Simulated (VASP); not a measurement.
# SrCl2 in VASP: notebook

SrCl2 is run at these levels: r2SCAN, PBE; tasks: single point.

Everything below comes from runs of VASP 6.6.1. Logs are shortened: lines on timing, memory, paths and dates and some standing lists are left out, and cuts for length are marked.

**1. The cell of the first run**

It takes space group Fm-3m (No. 225, cubic). Conventional cell: a = 7.186 Å, b = 7.186 Å, c = 7.186 Å, α = 90.00°, β = 90.00°, γ = 90.00°. Sr (site symmetry m-3m) has 8 Cl at 3.11 Å within 4.1 Å. Cl (site symmetry -43m) has 4 Sr at 3.11 Å and 6 Cl at 3.59 Å within 4.1 Å.

**2. Single point, r2SCAN (strain +2.7%)**

Contents of POSCAR:

```
SrCl2
1.0
    0.0000000000      3.5931368120      3.5931368120
    3.5931368120      0.0000000000      3.5931368120
    3.5931368120      3.5931368120      0.0000000000
Sr Cl
1 2
Direct
    0.0000000000      0.0000000000      0.0000000000
    0.2500000000      0.2500000000      0.2500000000
    0.7500000000      0.7500000000      0.7500000000
```

Contents of INCAR.step1:

```
PREC = Accurate ; ENCUT = 520
ISMEAR = 0 ; SIGMA = 0.01
LREAL = F ; LASPH = T
NELM = 80 ; NBANDS = 19
GGA = PE ; ALGO = Normal
EDIFF = 1E-4 ; LWAVE = T
LCHARG = F
```

Contents of INCAR.step2:

```
PREC = Accurate ; ENCUT = 520
EDIFF = 1E-7 ; ISMEAR = 0
SIGMA = 0.01 ; LREAL = F
LASPH = T ; NELM = 80
ALGO = Normal ; ISIF = 2
LWAVE = F ; LCHARG = T
METAGGA = R2SCAN ; LMIXTAU = T
LELF = T ; LVHAR = T
NBANDS = 19 ; ISTART = 1
```

Contents of KPOINTS:

```
Automatic mesh
0
Gamma
  6 6 6
```

Potentials or basis: VASP PAW PBE potentials, release 64 (Sr_sv, Cl).

Started as:

```sh
$ cat potpaw_PBE.64/Sr_sv/POTCAR potpaw_PBE.64/Cl/POTCAR > POTCAR
$ cp INCAR.step1 INCAR
$ mpirun -np 1 vasp_std > vasp.out
$ cp INCAR.step2 INCAR
$ mpirun -np 1 vasp_std > vasp.out
```

OUTCAR:

```text
PREC = Accurate
   ENCUT = 520
   EDIFF = 1E-7
   ISMEAR = 0
   LREAL = F
   LASPH = T
   NELM = 80
   ISIF = 2
   METAGGA = R2SCAN
   ISTART = 1

 ion  position               nearest neighbor table
   1  0.000  0.000  0.000-   3 3.11   3 3.11   3 3.11   2 3.11   3 3.11   2 3.11   2 3.11   2 3.11

   2  0.250  0.250  0.250-   1 3.11   1 3.11   1 3.11   1 3.11
   3  0.750  0.750  0.750-   1 3.11   1 3.11   1 3.11   1 3.11

  LATTYP: Found a face centered cubic cell.
 ALAT       =     7.1862736240

  Lattice vectors:

 A1 = (   0.0000000000,   3.5931368120,   3.5931368120)
 A2 = (   3.5931368120,   0.0000000000,   3.5931368120)
 A3 = (   3.5931368120,   3.5931368120,   0.0000000000)

Analysis of symmetry for initial positions (statically):
=====================================================================
 Subroutine PRICEL returns:
 Original cell was already a primitive cell.

 Routine SETGRP: Setting up the symmetry group for a
 face centered cubic supercell.

 Subroutine GETGRP returns: Found 48 space group operations
 (whereof 48 operations were pure point group operations)
 out of a pool of 48 trial point group operations.

The static configuration has the point symmetry O_h .

Analysis of symmetry for dynamics (positions and initial velocities):
=====================================================================
 Subroutine PRICEL returns:
 Original cell was already a primitive cell.

 Routine SETGRP: Setting up the symmetry group for a
 face centered cubic supercell.

 Subroutine GETGRP returns: Found 48 space group operations
 (whereof 48 operations were pure point group operations)
 out of a pool of 48 trial point group operations.

The dynamic configuration has the point symmetry O_h .

 Subroutine INISYM returns: Found 48 space group operations
 (whereof 48 operations are pure point group operations),
 and found     1 'primitive' translations

----------------------------------------------------------------------------------------

                                     Primitive cell

  volume of cell :      92.7793

  direct lattice vectors                    reciprocal lattice vectors
     0.000000000  3.593136812  3.593136812    -0.139154178  0.139154178  0.139154178
     3.593136812  0.000000000  3.593136812     0.139154178 -0.139154178  0.139154178
     3.593136812  3.593136812  0.000000000     0.139154178  0.139154178 -0.139154178

  length of vectors
     5.081462811  5.081462811  5.081462811     0.241022107  0.241022107  0.241022107

  position of ions in fractional coordinates (direct lattice)
     0.000000000  0.000000000  0.000000000
     0.250000000  0.250000000  0.250000000
     0.750000000  0.750000000  0.750000000

  ion indices of the primitive-cell ions
   primitive index   ion index
                 1           1
                 2           2
                 3           3

----------------------------------------------------------------------------------------

 KPOINTS: Automatic mesh

Automatic generation of k-mesh.
 Grid dimensions read from file:
 generate k-points for:    6    6    6

 Generating k-lattice:

  Cartesian coordinates                     Fractional coordinates (reciprocal lattice)
    -0.023192363  0.023192363  0.023192363     0.166666667  0.000000000  0.000000000
     0.023192363 -0.023192363  0.023192363     0.000000000  0.166666667  0.000000000
     0.023192363  0.023192363 -0.023192363     0.000000000  0.000000000  0.166666667

  Length of vectors
     0.040170351  0.040170351  0.040170351

  Shift w.r.t. Gamma in fractional coordinates (k-lattice)
     0.000000000  0.000000000  0.000000000

 Subroutine IBZKPT returns following result:
 ===========================================

 Found     16 irreducible k-points:

 Following reciprocal coordinates:
            Coordinates               Weight
  0.000000  0.000000  0.000000      1.000000
  0.166667  0.000000  0.000000      8.000000
  0.333333  0.000000  0.000000      8.000000
  0.500000  0.000000  0.000000      4.000000
  0.166667  0.166667  0.000000      6.000000
  0.333333  0.166667  0.000000     24.000000
[... 8 lines left out ...]
 -0.333333  0.333333  0.166667     24.000000
 -0.333333  0.500000  0.166667     12.000000
   k-points           NKPTS =     16   k-points in BZ     NKDIM =     16   number of bands    NBANDS=     19
   number of dos      NEDOS =    301   number of ions     NIONS =      3
   total plane-waves  NPLWV =  64000
   dimension x,y,z NGX =    40 NGY =   40 NGZ =   40
   dimension x,y,z NGXF=    80 NGYF=   80 NGZF=   80
   ions per type =               1   2
   NGX,Y,Z   is equivalent  to a cutoff of  13.09, 13.09, 13.09 a.u.
   NGXF,Y,Z  is equivalent  to a cutoff of  26.17, 26.17, 26.17 a.u.
 SYSTEM =  unknown system
   PREC   = accura    normal or accurate (medium, high low for compatibility)
   ISTART =      1    job   : 0-new  1-cont  2-samecut
   ICHARG =      0    charge: 1-file 2-atom 10-const
   ISPIN  =      1    spin polarized calculation?
   LNONCOLLINEAR =      F non collinear calculations
   LSORBIT =      F    spin-orbit coupling
   LASPH  =      T    aspherical Exc in radial PAW
   ENCUT  =  520.0 eV  38.22 Ry    6.18 a.u.   9.45  9.45  9.45*2*pi/ulx,y,z
   NELM   =     80;   NELMIN=  2; NELMDL=  0     # of ELM steps
   EDIFF  = 0.1E-06   stopping-criterion for ELM
   LREAL  =      F    real-space projection
   EDIFFG = 0.1E-05   stopping-criterion for IOM
   NSW    =      0    number of steps for IOM
   IBRION =     -1    ionic relax: 0-MD 1-quasi-New 2-CG
   NFREE  =      0    steps in history (QN), initial steepest desc. (CG)
   ISIF   =      2    stress and relaxation
   ISYM   =      2    0-nonsym 1-usesym 2-fastsym
   POTIM  = 0.5000    time-step for ionic-motion
   TEBEG  =    0.0;   TEEND  =   0.0 temperature during run
   PSTRESS=    0.0 pullay stress
   NELECT =      24.0000    total number of electrons
   NUPDOWN=      -1.0000    fix difference up-down
   EMIN   =  10.00;   EMAX   =-10.00  energy-range for DOS
   EFERMI =   0.00;   METHOD = LEGACY
   ISMEAR =     0;   SIGMA  =   0.01  broadening in eV -4-tet -1-fermi 0-gaus
   EFERMI_NEDOS =   21; number of points for ismear=-14 and -15
   IALGO  =     38    algorithm
   IMIX   =      4    mixing-type and parameters
     AMIX     =   0.40;   BMIX     =  1.00
     AMIX_MAG =   1.60;   BMIX_MAG =  1.00
  volume/ion in A,a.u.               =      30.93       208.70
  Fermi-wavevector in a.u.,A,eV,Ry     =   1.043105  1.971183 14.804073  1.088069
  Thomas-Fermi vector in A             =   2.177800
   LORBIT       =      0    0 simple, 1 ext, 2 COOP (PROOUT), +10 PAW based schemes
   METAGGA = R2SCAN    functional components
   LHFCALC =     F    Hartree Fock is set to
   AEXX    =    0.0000 exact exchange contribution
   IVDW    =     0    specifies the selected vdW correction
   LEPSILON=     F    determine dielectric tensor
   LRPA    =     F    only Hartree local field effects (RPA)
 non-spin polarized calculation
 Gauss-broadening in eV      SIGMA  =   0.01
  energy-cutoff  :      520.00
  volume of cell :       92.78
 maximum number of plane-waves:      2529
 NGX is ok and might be reduce to    40

 number of electron      23.9999999 magnetization

 Free energy of the ion-electron system (eV)
  ---------------------------------------------------
  ext. energy  EPLUGINS =         0.00000000
  ---------------------------------------------------
  free energy    TOTEN  =       -35.63966524 eV

  energy without entropy =      -35.63966524  energy(sigma->0) =      -35.63966524

 E-fermi :  -0.6336     XC(G=0):  -8.3619

 val. band max:       -0.7728059732   @ k =   0.5000   0.5000   0.0000
 cond. band min:       4.8669348430   @ k =   0.0000   0.0000   0.0000
 fundamental gap:      5.6397408162
 Fermi energy:        -0.6335860517

 k-point     1 :       0.0000    0.0000    0.0000
  band No.  band energies     occupation
      1     -35.0332      2.00000
      2     -16.3678      2.00000
      3     -16.3678      2.00000
      4     -16.3678      2.00000
      5     -14.3967      2.00000
      6     -13.6919      2.00000
[... 11 lines left out ...]
     18       8.7168      0.00000
     19       8.7682      0.00000

 k-point     2 :       0.1667    0.0000    0.0000
  band No.  band energies     occupation
      1     -35.0327      2.00000
      2     -16.4176      2.00000
      3     -16.3700      2.00000
      4     -16.3700      2.00000
      5     -14.2939      2.00000
      6     -13.7390      2.00000
[... 11 lines left out ...]
     18       8.3401      0.00000
     19       9.2474      0.00000

 k-point     3 :       0.3333    0.0000    0.0000
  band No.  band energies     occupation
      1     -35.0318      2.00000
      2     -16.5042      2.00000
      3     -16.3743      2.00000
      4     -16.3743      2.00000
      5     -14.1166      2.00000
      6     -13.8128      2.00000
[... 11 lines left out ...]
     18       8.1645      0.00000
     19       8.5480      0.00000

 k-point     4 :       0.5000    0.0000    0.0000
  band No.  band energies     occupation
      1     -35.0313      2.00000
      2     -16.5424      2.00000
      3     -16.3764      2.00000
      4     -16.3764      2.00000
      5     -14.0607      2.00000
      6     -13.8195      2.00000
[... 11 lines left out ...]
     18       8.1636      0.00000
     19       8.2577      0.00000

 k-point     5 :       0.1667    0.1667    0.0000
  band No.  band energies     occupation
      1     -35.0325      2.00000
      2     -16.4296      2.00000
      3     -16.3729      2.00000
      4     -16.3729      2.00000
      5     -14.2575      2.00000
      6     -13.7560      2.00000
[... 11 lines left out ...]
     18       8.4362      0.00000
     19       8.4432      0.00000

 k-point     6 :       0.3333    0.1667    0.0000
  band No.  band energies     occupation
      1     -35.0318      2.00000
      2     -16.4921      2.00000
      3     -16.3863      2.00000
      4     -16.3776      2.00000
      5     -14.0972      2.00000
      6     -13.8267      2.00000
[... 11 lines left out ...]
     18       8.0599      0.00000
     19       8.9746      0.00000

 k-point     7 :       0.5000    0.1667    0.0000
  band No.  band energies     occupation
      1     -35.0312      2.00000
      2     -16.5265      2.00000
      3     -16.4091      2.00000
      4     -16.3794      2.00000
      5     -14.0084      2.00000
      6     -13.8458      2.00000
[... 11 lines left out ...]
     18       8.3049      0.00000
     19       8.6427      0.00000

 k-point     8 :      -0.3333    0.1667    0.0000
  band No.  band energies     occupation
      1     -35.0313      2.00000
      2     -16.5110      2.00000
      3     -16.4134      2.00000
      4     -16.3764      2.00000
      5     -14.0255      2.00000
      6     -13.8462      2.00000
[... 80 lines left out ...]
 k-point    12 :      -0.3333    0.3333    0.0000
  band No.  band energies     occupation
      1     -35.0308      2.00000
      2     -16.4984      2.00000
      3     -16.4680      2.00000
      4     -16.3819      2.00000
      5     -13.9351      2.00000
      6     -13.8754      2.00000
[... 11 lines left out ...]
     18       8.6104      0.00000
     19       9.5114      0.00000

 k-point    13 :       0.5000    0.5000    0.0000
  band No.  band energies     occupation
      1     -35.0307      2.00000
      2     -16.5820      2.00000
      3     -16.3882      2.00000
      4     -16.3882      2.00000
      5     -13.9380      2.00000
      6     -13.8554      2.00000
[... 11 lines left out ...]
     18       8.2196      0.00000
     19       9.2950      0.00000

 k-point    14 :       0.5000    0.3333    0.1667
  band No.  band energies     occupation
      1     -35.0312      2.00000
      2     -16.5144      2.00000
      3     -16.4222      2.00000
      4     -16.3813      2.00000
      5     -13.9713      2.00000
      6     -13.8776      2.00000
[... 11 lines left out ...]
     18       8.2106      0.00000
     19       9.2732      0.00000

 k-point    15 :      -0.3333    0.3333    0.1667
  band No.  band energies     occupation
      1     -35.0308      2.00000
      2     -16.5029      2.00000
      3     -16.4613      2.00000
      4     -16.3842      2.00000
      5     -13.9349      2.00000
      6     -13.8756      2.00000
[... 11 lines left out ...]
     18       8.6753      0.00000
     19       9.2832      0.00000

 k-point    16 :      -0.3333    0.5000    0.1667
  band No.  band energies     occupation
      1     -35.0307      2.00000
      2     -16.5356      2.00000
      3     -16.4388      2.00000
      4     -16.3883      2.00000
      5     -13.9156      2.00000
      6     -13.8744      2.00000
[... 11 lines left out ...]
     18       9.0214      0.00000
     19       9.4995      0.00000

------------------------ aborting loop because EDIFF is reached ----------------------------------------

  FORCE on cell =-STRESS in cart. coord.  units (eV):
  Direction    XX          YY          ZZ          XY          YZ          ZX
  --------------------------------------------------------------------------------------
  -------------------------------------------------------------------------------------
  Total       -1.4562763     -1.4562763     -1.4562763      0.0000000      0.0000000     -0.0000000
  in kB      -25.1479804    -25.1479804    -25.1479804      0.0000000      0.0000000     -0.0000000
  external PRESSURE =     -25.1479804 kB  Pullay stress =       0.0000000 kB

 VOLUME and BASIS-vectors are now :
 -----------------------------------------------------------------------------
  energy-cutoff  :      520.00
  volume of cell :       92.78
      direct lattice vectors                 reciprocal lattice vectors
     0.000000000  3.593136812  3.593136812    -0.139154178  0.139154178  0.139154178
     3.593136812  0.000000000  3.593136812     0.139154178 -0.139154178  0.139154178
     3.593136812  3.593136812  0.000000000     0.139154178  0.139154178 -0.139154178

 POSITION                                       TOTAL-FORCE (eV/Angst)
 -----------------------------------------------------------------------------------
      0.00000      0.00000      0.00000         0.000000     -0.000000     -0.000000
      1.79657      1.79657      1.79657        -0.000000     -0.000000     -0.000000
      5.38971      5.38971      5.38971         0.000000      0.000000      0.000000
 -----------------------------------------------------------------------------------
    total drift:                               -0.000000     -0.000000      0.000000

  FREE ENERGIE OF THE ION-ELECTRON SYSTEM (eV)
  ---------------------------------------------------
  free  energy   TOTEN  =       -35.6396652435 eV

  energy  without entropy=      -35.6396652435  energy(sigma->0) =      -35.63966524
```

It took 2.3 min on 1 thread of AMD EPYC 7R13, shared host; peak memory 0.27 GiB.

Results:

```yaml
Free_energy: -35.6397 eV
Pressure: -2.5 GPa
Band_gap_on_the_k_mesh: 5.64 eV (least direct gap 5.95 eV)
```

Caveat: the cell differs from its parent crystal (strain +2.7%); the PAW data sets were made with another functional, which shifts forces and pressure a little. A k mesh can miss the band edges.

**3. Single point, PBE (uniaxial y strain -2.2%)**

Contents of INCAR:

```
SYSTEM = SrCl2
PREC = Accurate
ENCUT = 520
EDIFF = 1E-6
ISMEAR = -1
SIGMA = 0.02
LREAL = .FALSE.
LASPH = .TRUE.
NELM = 80
ALGO = Normal
ISIF = 2
LWAVE = .FALSE.
LCHARG = .FALSE.
GGA = PE
NBANDS = 19
```

Contents of KPOINTS:

```
regular mesh
0
G
  6 6 6
  0 0 0
```

Contents of POSCAR:

```
SrCl2
1.0
    0.0000000000      3.4214021507      3.4976509413
    3.4976509413      0.0000000000      3.4976509413
    3.4976509413      3.4214021507      0.0000000000
Sr Cl
1 2
Direct
    0.0000000000      0.0000000000      0.0000000000
    0.2500000000      0.2500000000      0.2500000000
    0.7500000000      0.7500000000      0.7500000000
```

Potentials or basis: VASP PAW PBE potentials, release 64 (Sr_sv, Cl).

Started as:

```sh
$ cat potpaw_PBE.64/Sr_sv/POTCAR potpaw_PBE.64/Cl/POTCAR > POTCAR
$ mpirun -np 1 vasp_std > vasp.out
```

OUTCAR:

```text
SYSTEM = SrCl2
   PREC = Accurate
   ENCUT = 520
   EDIFF = 1E-6
   ISMEAR = -1
   LREAL = .FALSE.
   LASPH = .TRUE.
   NELM = 80
   ISIF = 2
   GGA = PE

 ion  position               nearest neighbor table
   1  0.000  0.000  0.000-   3 3.01   3 3.01   3 3.01   2 3.01   3 3.01   2 3.01   2 3.01   2 3.01

   2  0.250  0.250  0.250-   1 3.01   1 3.01   1 3.01   1 3.01
   3  0.750  0.750  0.750-   1 3.01   1 3.01   1 3.01   1 3.01

  LATTYP: Found a body centered tetragonal cell.
 ALAT       =     4.9464253976
 C/A-ratio  =     1.3833837067

  Lattice vectors:

 A1 = (   0.0000000000,  -3.4214021507,   3.4976509413)
 A2 = (   0.0000000000,  -3.4214021507,  -3.4976509413)
 A3 = (   3.4976509413,   3.4214021507,   0.0000000000)

Analysis of symmetry for initial positions (statically):
=====================================================================
 Subroutine PRICEL returns:
 Original cell was already a primitive cell.

 Routine SETGRP: Setting up the symmetry group for a
 body centered tetragonal supercell.

[... 163 lines left out ...]
  free energy    TOTEN  =       -12.76750514 eV

  energy without entropy =      -12.76750514  energy(sigma->0) =      -12.76750514

 E-fermi :   0.8558     XC(G=0):  -8.3437

 val. band max:        0.3411198012   @ k =   0.5000   0.0000   0.5000
 cond. band min:       5.6234556156   @ k =   0.0000   0.0000   0.0000
 fundamental gap:      5.2823358144
 Fermi energy:         0.8558341939

 k-point     1 :       0.0000    0.0000    0.0000
  band No.  band energies     occupation
      1     -32.5963      2.00000
      2     -14.5979      2.00000
      3     -14.5923      2.00000
      4     -14.5923      2.00000
      5     -13.1028      2.00000
      6     -12.2212      2.00000
[... 505 lines left out ...]
      6     -12.3634      2.00000
[... 11 lines left out ...]
     18       9.8714      0.00000
     19      10.3076      0.00000

 [... further k-points ...]

------------------------ aborting loop because EDIFF is reached ----------------------------------------

  FORCE on cell =-STRESS in cart. coord.  units (eV):
  Direction    XX          YY          ZZ          XY          YZ          ZX
  --------------------------------------------------------------------------------------
  -------------------------------------------------------------------------------------
  Total        0.6489125      1.2602438      0.6489125      0.0000000      0.0000000      0.0000000
  in kB       12.4196596     24.1200452     12.4196596      0.0000000      0.0000000      0.0000000
  external PRESSURE =      16.3197882 kB  Pullay stress =       0.0000000 kB

 VOLUME and BASIS-vectors are now :
 -----------------------------------------------------------------------------
  energy-cutoff  :      520.00
  volume of cell :       83.71
      direct lattice vectors                 reciprocal lattice vectors
     0.000000000  3.421402151  3.497650941    -0.142953087  0.146138916  0.142953087
     3.497650941  0.000000000  3.497650941     0.142953087 -0.146138916  0.142953087
     3.497650941  3.421402151  0.000000000     0.142953087  0.146138916 -0.142953087

 POSITION                                       TOTAL-FORCE (eV/Angst)
 -----------------------------------------------------------------------------------
      0.00000      0.00000      0.00000        -0.000000     -0.000000      0.000000
      1.74883      1.71070      1.74883        -0.000000      0.000000     -0.000000
      5.24648      5.13210      5.24648         0.000000     -0.000000      0.000000
 -----------------------------------------------------------------------------------
    total drift:                                0.000000      0.000000      0.000000

  FREE ENERGIE OF THE ION-ELECTRON SYSTEM (eV)
  ---------------------------------------------------
  free  energy   TOTEN  =       -12.7675051391 eV

  energy  without entropy=      -12.7675051391  energy(sigma->0) =      -12.76750514
```

It took 40 s on 1 thread of AMD EPYC 7R13, shared host; peak memory 0.24 GiB.

What came out:

```yaml
Free_energy: -12.7675 eV
Pressure: 1.6 GPa
Band_gap_on_the_k_mesh: 5.28 eV (least direct gap 5.40 eV)
```

Stress tensor (GPa, compression positive):
```
1.24 0.00 0.00
0.00 2.41 0.00
0.00 0.00 1.24
```

Caveat: the cell differs from its parent crystal (uniaxial y strain -2.2%).
